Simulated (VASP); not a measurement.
# Ge2Sb2Te5 (P-3m1) in VASP: a series of runs

The runs below take Ge2Sb2Te5 through single point, relaxation of cell and atoms, with RPBE, PBE, PBEsol+D4.

Program: VASP 6.6.1. These are calculated values, not measurements. Logs are shortened: lines on timing, memory, paths and dates and some standing lists are left out, and cuts for length are marked.

**1. The cell of the first run**

Symmetry: P-3m1, No. 164, trigonal system. Conventional cell: a = 4.329 Å, b = 4.329 Å, c = 20.106 Å, α = 90.00°, β = 90.00°, γ = 120.00°. Within 4.0 Å of Te (site symmetry 3m) lie 3 Sb at 3.02 Å. Within 4.0 Å of Te (site symmetry 3m) lie 3 Ge at 3.01 Å and 3 Sb at 3.25 Å. Within 4.0 Å of Te (site symmetry -3m) lie 6 Ge at 3.06 Å. Within 4.0 Å of Sb (site symmetry 3m) lie 6 Te at 3.02 to 3.25 Å. Ge (site symmetry 3m) has 6 Te at 3.01 to 3.06 Å within 4.0 Å.

**2. Single point, RPBE**

Input file INCAR:

```
SYSTEM = Ge2Sb2Te5
  ALGO = Normal
  EDIFF = 1E-6
  ENCUT = 520
  GGA = RP
  ISIF = 2
  ISMEAR = -1
  LASPH = .TRUE.
  LCHARG = .TRUE.
  LELF = .TRUE.
  LREAL = .FALSE.
  LVHAR = .TRUE.
  LWAVE = .FALSE.
  NBANDS = 44
  NELM = 60
  PREC = Accurate
  SIGMA = 0.05
```

Input file KPOINTS:

```
k-points
0
G
  5 5 2
  0 0 0
```

Input file POSCAR:

```
Ge2Sb2Te5
1.0
    4.3292290609      0.0000000000      0.0000000000
   -2.1646145305      3.7492223456      0.0000000000
    0.0000000000      0.0000000000     20.1060852115
Te Sb Ge
5 2 2
Direct
    0.6666666667      0.3333333333      0.3594621427
    0.3333333333      0.6666666667      0.6405378573
    0.3333333333      0.6666666667      0.1719315669
    0.6666666667      0.3333333333      0.8280684331
    0.0000000000      0.0000000000      0.0000000000
    0.0000000000      0.0000000000      0.2752558743
    0.0000000000      0.0000000000      0.7247441257
    0.6666666667      0.3333333333      0.0881777640
    0.3333333333      0.6666666667      0.9118222360
```

Potentials or basis: VASP PAW PBE potentials, release 64 (Te, Sb, Ge_d).

Run with:

```bash
cat potpaw_PBE.64/Te/POTCAR potpaw_PBE.64/Sb/POTCAR potpaw_PBE.64/Ge_d/POTCAR > POTCAR
mpirun -np 1 vasp_std > vasp.out
```

OUTCAR:

```text
SYSTEM = Ge2Sb2Te5
   EDIFF = 1E-6
   ENCUT = 520
   GGA = RP
   ISIF = 2
   ISMEAR = -1
   LASPH = .TRUE.
   LREAL = .FALSE.
   NELM = 60
   PREC = Accurate

 ion  position               nearest neighbor table
   1  0.667  0.333  0.359-   6 3.02   6 3.02   6 3.02
   2  0.333  0.667  0.641-   7 3.02   7 3.02   7 3.02
   3  0.333  0.667  0.172-   8 3.01   8 3.01   8 3.01   6 3.25   6 3.25   6 3.25
   4  0.667  0.333  0.828-   9 3.01   9 3.01   9 3.01   7 3.25   7 3.25   7 3.25
   5  0.000  0.000  0.000-   8 3.06   9 3.06   8 3.06   9 3.06   8 3.06   9 3.06
   6  0.000  0.000  0.275-   1 3.02   1 3.02   1 3.02   3 3.25   3 3.25   3 3.25
   7  0.000  0.000  0.725-   2 3.02   2 3.02   2 3.02   4 3.25   4 3.25   4 3.25
   8  0.667  0.333  0.088-   3 3.01   3 3.01   3 3.01   5 3.06   5 3.06   5 3.06
   9  0.333  0.667  0.912-   4 3.01   4 3.01   4 3.01   5 3.06   5 3.06   5 3.06

  LATTYP: Found a hexagonal cell.
 ALAT       =     4.3292290609
 C/A-ratio  =     4.6442645858

  Lattice vectors:

 A1 = (   4.3292290609,   0.0000000000,   0.0000000000)
 A2 = (  -2.1646145305,   3.7492223456,   0.0000000000)
 A3 = (   0.0000000000,   0.0000000000,  20.1060852115)

Analysis of symmetry for initial positions (statically):
=====================================================================
 Subroutine PRICEL returns:
 Original cell was already a primitive cell.

 Routine SETGRP: Setting up the symmetry group for a
 hexagonal supercell.

 Subroutine GETGRP returns: Found 12 space group operations
 (whereof 12 operations were pure point group operations)
 out of a pool of 24 trial point group operations.

The static configuration has the point symmetry D_3d.

Analysis of symmetry for dynamics (positions and initial velocities):
=====================================================================
 Subroutine PRICEL returns:
 Original cell was already a primitive cell.

 Routine SETGRP: Setting up the symmetry group for a
 hexagonal supercell.

 Subroutine GETGRP returns: Found 12 space group operations
 (whereof 12 operations were pure point group operations)
 out of a pool of 24 trial point group operations.

The dynamic configuration has the point symmetry D_3d.

 Subroutine INISYM returns: Found 12 space group operations
 (whereof 12 operations are pure point group operations),
 and found     1 'primitive' translations

----------------------------------------------------------------------------------------

                                     Primitive cell

  volume of cell :     326.3467

  direct lattice vectors                    reciprocal lattice vectors
     4.329229061  0.000000000  0.000000000     0.230988009  0.133360989  0.000000000
    -2.164614531  3.749222346  0.000000000     0.000000000  0.266721978  0.000000000
     0.000000000  0.000000000 20.106085212     0.000000000  0.000000000  0.049736186

  length of vectors
     4.329229061  4.329229061 20.106085212     0.266721978  0.266721978  0.049736186

  position of ions in fractional coordinates (direct lattice)
     0.666666667  0.333333333  0.359462143
     0.333333333  0.666666667  0.640537857
     0.333333333  0.666666667  0.171931567
     0.666666667  0.333333333  0.828068433
     0.000000000  0.000000000  0.000000000
     0.000000000  0.000000000  0.275255874
     0.000000000  0.000000000  0.724744126
     0.666666667  0.333333333  0.088177764
     0.333333333  0.666666667  0.911822236

  ion indices of the primitive-cell ions
   primitive index   ion index
                 1           1
                 2           2
                 3           3
                 4           4
                 5           5
                 6           6
                 7           7
                 8           8
                 9           9

----------------------------------------------------------------------------------------

 KPOINTS: k-points

Automatic generation of k-mesh.
 Grid dimensions read from file:
 generate k-points for:    5    5    2

 Generating k-lattice:

  Cartesian coordinates                     Fractional coordinates (reciprocal lattice)
     0.046197602  0.026672198  0.000000000     0.200000000 -0.000000000  0.000000000
     0.000000000  0.053344396  0.000000000     0.000000000  0.200000000  0.000000000
     0.000000000  0.000000000  0.024868093     0.000000000  0.000000000  0.500000000

  Length of vectors
     0.053344396  0.053344396  0.024868093

  Shift w.r.t. Gamma in fractional coordinates (k-lattice)
     0.000000000  0.000000000  0.000000000

 Subroutine IBZKPT returns following result:
 ===========================================

 Found     10 irreducible k-points:

 Following reciprocal coordinates:
            Coordinates               Weight
  0.000000  0.000000  0.000000      1.000000
  0.200000 -0.000000  0.000000      6.000000
  0.400000 -0.000000  0.000000      6.000000
  0.200000  0.200000  0.000000      6.000000
  0.400000  0.200000  0.000000      6.000000
  0.000000  0.000000  0.500000      1.000000
  0.200000 -0.000000  0.500000      6.000000
  0.400000 -0.000000  0.500000      6.000000
  0.200000  0.200000  0.500000      6.000000
  0.400000  0.200000  0.500000      6.000000
   k-points           NKPTS =     10   k-points in BZ     NKDIM =     10   number of bands    NBANDS=     44
   number of dos      NEDOS =    301   number of ions     NIONS =      9
   total plane-waves  NPLWV = 153600
   dimension x,y,z NGX =    32 NGY =   32 NGZ =  150
   dimension x,y,z NGXF=    64 NGYF=   64 NGZF=  300
   ions per type =               5   2   2
   NGX,Y,Z   is equivalent  to a cutoff of  12.29, 12.29, 12.40 a.u.
   NGXF,Y,Z  is equivalent  to a cutoff of  24.58, 24.58, 24.81 a.u.
 SYSTEM =  Ge2Sb2Te5
   PREC   = accura    normal or accurate (medium, high low for compatibility)
   ISTART =      0    job   : 0-new  1-cont  2-samecut
   ICHARG =      2    charge: 1-file 2-atom 10-const
   ISPIN  =      1    spin polarized calculation?
   LNONCOLLINEAR =      F non collinear calculations
   LSORBIT =      F    spin-orbit coupling
   LASPH  =      T    aspherical Exc in radial PAW
   ENCUT  =  520.0 eV  38.22 Ry    6.18 a.u.   8.05  8.05 37.38*2*pi/ulx,y,z
   NELM   =     60;   NELMIN=  2; NELMDL= -5     # of ELM steps
   EDIFF  = 0.1E-05   stopping-criterion for ELM
   LREAL  =      F    real-space projection
   EDIFFG = 0.1E-04   stopping-criterion for IOM
   NSW    =      0    number of steps for IOM
   IBRION =     -1    ionic relax: 0-MD 1-quasi-New 2-CG
   NFREE  =      0    steps in history (QN), initial steepest desc. (CG)
   ISIF   =      2    stress and relaxation
   ISYM   =      2    0-nonsym 1-usesym 2-fastsym
   POTIM  = 0.5000    time-step for ionic-motion
   TEBEG  =    0.0;   TEEND  =   0.0 temperature during run
   PSTRESS=    0.0 pullay stress
   NELECT =      68.0000    total number of electrons
   NUPDOWN=      -1.0000    fix difference up-down
   EMIN   =  10.00;   EMAX   =-10.00  energy-range for DOS
   EFERMI =   0.00;   METHOD = LEGACY
   ISMEAR =    -1;   SIGMA  =   0.05  broadening in eV -4-tet -1-fermi 0-gaus
   EFERMI_NEDOS =   21; number of points for ismear=-14 and -15
   IALGO  =     38    algorithm
   IMIX   =      4    mixing-type and parameters
     AMIX     =   0.40;   BMIX     =  1.00
     AMIX_MAG =   1.60;   BMIX_MAG =  1.00
  volume/ion in A,a.u.               =      36.26       244.70
  Fermi-wavevector in a.u.,A,eV,Ry     =   0.970550  1.834074 12.816251  0.941968
  Thomas-Fermi vector in A             =   2.100695
   LORBIT       =      0    0 simple, 1 ext, 2 COOP (PROOUT), +10 PAW based schemes
   GGA     = RP    functional components
   LHFCALC =     F    Hartree Fock is set to
   AEXX    =    0.0000 exact exchange contribution
   IVDW    =     0    specifies the selected vdW correction
   LEPSILON=     F    determine dielectric tensor
   LRPA    =     F    only Hartree local field effects (RPA)
 non-spin polarized calculation
  energy-cutoff  :      520.00
  volume of cell :      326.35
 maximum number of plane-waves:      8818
   NGX = 17   NGY = 17   NGZ = 75

 number of electron      68.0000030 magnetization

 Free energy of the ion-electron system (eV)
  ---------------------------------------------------
  ext. energy  EPLUGINS =         0.00000000
  ---------------------------------------------------
  free energy    TOTEN  =       -30.98898154 eV

  energy without entropy =      -30.98895922  energy(sigma->0) =      -30.98897038

 E-fermi :   4.5021     XC(G=0):  -8.2339

 val. band max:        3.9892521062   @ k =   0.2000  -0.0000   0.0000
 cond. band min:       4.9342397666   @ k =   0.0000   0.0000   0.0000
 fundamental gap:      0.9449876604
 Fermi energy:         4.5020617631

 k-point     1 :       0.0000    0.0000    0.0000
  band No.  band energies     occupation
      1     -20.4690      2.00000
      2     -20.4690      2.00000
      3     -20.4687      2.00000
      4     -20.4687      2.00000
      5     -20.4681      2.00000
      6     -20.4679      2.00000
[... 36 lines left out ...]
     43       6.1864      0.00000
     44       7.2497      0.00000

 k-point     2 :       0.2000   -0.0000    0.0000
  band No.  band energies     occupation
      1     -20.4699      2.00000
      2     -20.4692      2.00000
      3     -20.4691      2.00000
      4     -20.4684      2.00000
      5     -20.4677      2.00000
      6     -20.4675      2.00000
[... 36 lines left out ...]
     43       7.3176      0.00000
     44       7.7701      0.00000

 k-point     3 :       0.4000   -0.0000    0.0000
  band No.  band energies     occupation
      1     -20.4712      2.00000
      2     -20.4701      2.00000
      3     -20.4693      2.00000
      4     -20.4682      2.00000
      5     -20.4674      2.00000
      6     -20.4669      2.00000
[... 318 lines left out ...]
     43       7.9122      0.00000
     44       8.2299      0.00000

 k-point    10 :       0.4000    0.2000    0.5000
  band No.  band energies     occupation
      1     -20.4710      2.00000
      2     -20.4700      2.00000
      3     -20.4698      2.00000
      4     -20.4686      2.00000
      5     -20.4670      2.00000
      6     -20.4668      2.00000
[... 36 lines left out ...]
     43       8.4135      0.00000
     44       8.4795      0.00000

------------------------ aborting loop because EDIFF is reached ----------------------------------------

  FORCE on cell =-STRESS in cart. coord.  units (eV):
  Direction    XX          YY          ZZ          XY          YZ          ZX
  --------------------------------------------------------------------------------------
  -------------------------------------------------------------------------------------
  Total       -0.4280251     -0.4280251     -0.3771886      0.0000000      0.0000000      0.0000000
  in kB       -2.1013605     -2.1013605     -1.8517818      0.0000000      0.0000000      0.0000000
  external PRESSURE =      -2.0181676 kB  Pullay stress =       0.0000000 kB

 VOLUME and BASIS-vectors are now :
 -----------------------------------------------------------------------------
  energy-cutoff  :      520.00
  volume of cell :      326.35
      direct lattice vectors                 reciprocal lattice vectors
     4.329229061  0.000000000  0.000000000     0.230988009  0.133360989  0.000000000
    -2.164614531  3.749222346  0.000000000     0.000000000  0.266721978  0.000000000
     0.000000000  0.000000000 20.106085212     0.000000000  0.000000000  0.049736186

 POSITION                                       TOTAL-FORCE (eV/Angst)
 -----------------------------------------------------------------------------------
      2.16461      1.24974      7.22738        -0.000000      0.000000      0.008376
     -0.00000      2.49948     12.87871         0.000000     -0.000000     -0.008376
     -0.00000      2.49948      3.45687        -0.000000     -0.000000      0.009165
      2.16461      1.24974     16.64921        -0.000000      0.000000     -0.009165
      0.00000      0.00000      0.00000        -0.000000      0.000000     -0.000000
      0.00000      0.00000      5.53432        -0.000000     -0.000000     -0.013699
      0.00000      0.00000     14.57177        -0.000000      0.000000      0.013699
      2.16461      1.24974      1.77291         0.000000      0.000000      0.002600
     -0.00000      2.49948     18.33318         0.000000     -0.000000     -0.002600
 -----------------------------------------------------------------------------------
    total drift:                               -0.000000      0.000000      0.000000

  FREE ENERGIE OF THE ION-ELECTRON SYSTEM (eV)
  ---------------------------------------------------
  free  energy   TOTEN  =       -30.9889815352 eV

  energy  without entropy=      -30.9889592241  energy(sigma->0) =      -30.98897038
```

It took 2.7 min on 1 thread of Intel Xeon Platinum 8488C (Sapphire Rapids), shared host; peak memory 0.46 GiB.

What came out:

```yaml
Free_energy: -30.9890 eV
Pressure: -0.2 GPa
Largest_force: 0.014 eV/Å
Band_gap_on_the_k_mesh: 0.94 eV (least direct gap 1.01 eV)
```

Forces on the atoms (eV/Å):
```
Te   0.000  0.000  0.008
Te   0.000  0.000 -0.008
Te   0.000  0.000  0.009
Te   0.000  0.000 -0.009
Te   0.000  0.000  0.000
Sb   0.000  0.000 -0.014
Sb   0.000  0.000  0.014
Ge   0.000  0.000  0.003
Ge   0.000  0.000 -0.003
```

Levels at points of the mesh, in eV from the valence-band top:
```
           k point  band 31  band 32  band 33  band 34  band 35  band 36  band 37  band 38
(0.00, 0.00, 0.00)    -0.68    -0.53    -0.41    -0.07     0.94     1.02     1.02     1.35
(0.00, 0.00, 0.50)    -0.68    -0.62    -0.31    -0.10     0.95     1.02     1.02     1.35
```

Caveat: the PAW data sets were made with another functional, which shifts forces and pressure a little; spin-orbit coupling is left out, which moves the levels of the heavy elements.

**3. Single point, PBE**

This run uses another cell than the first one, of 27.78 Å³/atom.

Input file INCAR:

```
ALGO     = Normal         # electronic algorithm
EDIFF    = 1E-7           # SCF threshold, eV
ENCUT    = 520            # plane-wave cutoff, eV
GGA      = PE             # functional
ISIF     = 2              # what is computed and relaxed
ISMEAR   = -1             # smearing method
LASPH    = T              # aspherical terms in the spheres
LCHARG   = T              # write CHGCAR
LELF     = T              # ELF
LREAL    = F              # projectors in reciprocal space
LVHAR    = T            
LWAVE    = F              # write WAVECAR
NBANDS   = 44             # bands
NELM     = 60             # most SCF steps
PREC     = Accurate       # precision mode
SIGMA    = 0.05           # smearing width, eV
```

Input file KPOINTS:

```
k-points
0
Gamma
  5 5 2
```

Input file POSCAR:

```
Ge2Sb2Te5
1.0
    4.1663459520      0.0000000000      0.0000000000
   -2.0831729760      3.6081614354      0.0000000000
    0.0000000000      0.0000000000     16.6308203914
Te Sb Ge
5 2 2
Direct
    0.6666666667      0.3333333333      0.4233985903
    0.3333333333      0.6666666667      0.5766014097
    0.3333333333      0.6666666667      0.1993830936
    0.6666666667      0.3333333333      0.8006169064
    0.0000000000      0.0000000000      0.0000000000
    0.0000000000      0.0000000000      0.3194319128
    0.0000000000      0.0000000000      0.6805680872
    0.6666666667      0.3333333333      0.1011492606
    0.3333333333      0.6666666667      0.8988507394
```

Potentials or basis: VASP PAW PBE potentials, release 64 (Te, Sb, Ge_d).

Run with:

```bash
cat potpaw_PBE.64/Te/POTCAR potpaw_PBE.64/Sb/POTCAR potpaw_PBE.64/Ge_d/POTCAR > POTCAR
mpirun -np 1 vasp_std > vasp.out
```

OUTCAR:

```text
EDIFF = 1E-7
   ENCUT = 520
   GGA = PE
   ISIF = 2
   ISMEAR = -1
   LASPH = T
   LREAL = F
   NELM = 60
   PREC = Accurate

 ion  position               nearest neighbor table
   1  0.667  0.333  0.423-   6 2.96   6 2.96   6 2.96   2 3.50   2 3.50   2 3.50
   2  0.333  0.667  0.577-   7 2.96   7 2.96   7 2.96   1 3.50   1 3.50   1 3.50
   3  0.333  0.667  0.199-   8 2.91   8 2.91   8 2.91   6 3.13   6 3.13   6 3.13
   4  0.667  0.333  0.801-   9 2.91   9 2.91   9 2.91   7 3.13   7 3.13   7 3.13
[... 672 lines left out ...]
  Total        7.8597608      7.8597608      7.8219436      0.0000000      0.0000000     -0.0000000
  in kB       50.3691879     50.3691879     50.1268370      0.0000000      0.0000000     -0.0000000
  external PRESSURE =      50.2884042 kB  Pullay stress =       0.0000000 kB

 VOLUME and BASIS-vectors are now :
 -----------------------------------------------------------------------------
  energy-cutoff  :      520.00
  volume of cell :      250.01
      direct lattice vectors                 reciprocal lattice vectors
     4.166345952  0.000000000  0.000000000     0.240018475  0.138574731  0.000000000
    -2.083172976  3.608161435  0.000000000     0.000000000  0.277149462  0.000000000
     0.000000000  0.000000000 16.630820391     0.000000000  0.000000000  0.060129325

 POSITION                                       TOTAL-FORCE (eV/Angst)
 -----------------------------------------------------------------------------------
      2.08317      1.20272      7.04147        -0.000000      0.000000      0.027694
     -0.00000      2.40544      9.58935         0.000000      0.000000     -0.027694
     -0.00000      2.40544      3.31590        -0.000000      0.000000      0.008652
      2.08317      1.20272     13.31492         0.000000     -0.000000     -0.008652
      0.00000      0.00000      0.00000         0.000000      0.000000      0.000000
      0.00000      0.00000      5.31241         0.000000      0.000000     -0.030905
      0.00000      0.00000     11.31841         0.000000     -0.000000      0.030905
      2.08317      1.20272      1.68220        -0.000000      0.000000     -0.002321
     -0.00000      2.40544     14.94863         0.000000      0.000000      0.002321
 -----------------------------------------------------------------------------------
    total drift:                               -0.000000      0.000000     -0.000000

  FREE ENERGIE OF THE ION-ELECTRON SYSTEM (eV)
  ---------------------------------------------------
  free  energy   TOTEN  =       -33.6329274941 eV

  energy  without entropy=      -33.6276699100  energy(sigma->0) =      -33.63029870
```

OSZICAR:

```text
N       E                     dE             d eps       ncg     rms          rms(c)
DAV:   1     0.615840247236E+03    0.61584E+03   -0.27369E+04  1100   0.214E+03
DAV:   2     0.700466298707E+02   -0.54579E+03   -0.52306E+03   928   0.630E+02
DAV:   3    -0.270347809072E+02   -0.97081E+02   -0.93365E+02  1068   0.155E+02
[... 14 lines left out ...]
DAV:  18    -0.336329271033E+02   -0.17616E-06   -0.38293E-07   804   0.284E-03    0.155E-02
DAV:  19    -0.336329285269E+02   -0.14236E-05   -0.23163E-06  1032   0.650E-03    0.162E-02
DAV:  20    -0.336329277857E+02    0.74115E-06   -0.59579E-07   976   0.376E-03    0.943E-03
DAV:  21    -0.336329274980E+02    0.28772E-06   -0.23703E-07   756   0.211E-03    0.387E-03
DAV:  22    -0.336329274941E+02    0.39672E-08   -0.29826E-08   524   0.868E-04
   1 F= -.33632927E+02 E0= -.33630299E+02  d E =-.525758E-02
```

Wall time 3.9 min (1 thread of Intel Xeon Platinum 8259CL at 2.50GHz (Skylake/Cascade Lake), shared host); peak memory 0.4 GiB.

Results:

* Free energy: -33.6329 eV
* Pressure: 5.0 GPa
* Largest force: 0.031 eV/Å
* Band gap on the k mesh: zero (filled and empty bands touch)

Forces in eV/Å, atoms in the order of the input:
```
Te   0.000  0.000  0.028
Te   0.000  0.000 -0.028
Te   0.000  0.000  0.009
Te   0.000  0.000 -0.009
Te   0.000  0.000  0.000
Sb   0.000  0.000 -0.031
Sb   0.000  0.000  0.031
Ge   0.000  0.000 -0.002
Ge   0.000  0.000  0.002
```

Levels at points of the mesh, in eV from the Fermi level:
| k point | band 32 | band 33 | band 34 | band 35 | band 36 | band 37 |
| --- | --- | --- | --- | --- | --- | --- |
| (0.00, 0.00, 0.00) | -1.10 | -0.86 | 0.01 | 0.01 | 0.09 | 0.25 |
| (0.00, 0.00, 0.50) | -1.47 | -0.68 | -0.12 | 0.28 | 0.28 | 0.38 |

Caveat: the cell stands under pressure; spin-orbit coupling is left out, which moves the levels of the heavy elements.

[end of part 1 of 2]

The gap in the log of VASP goes by the Fermi energy; the results here count the filled bands.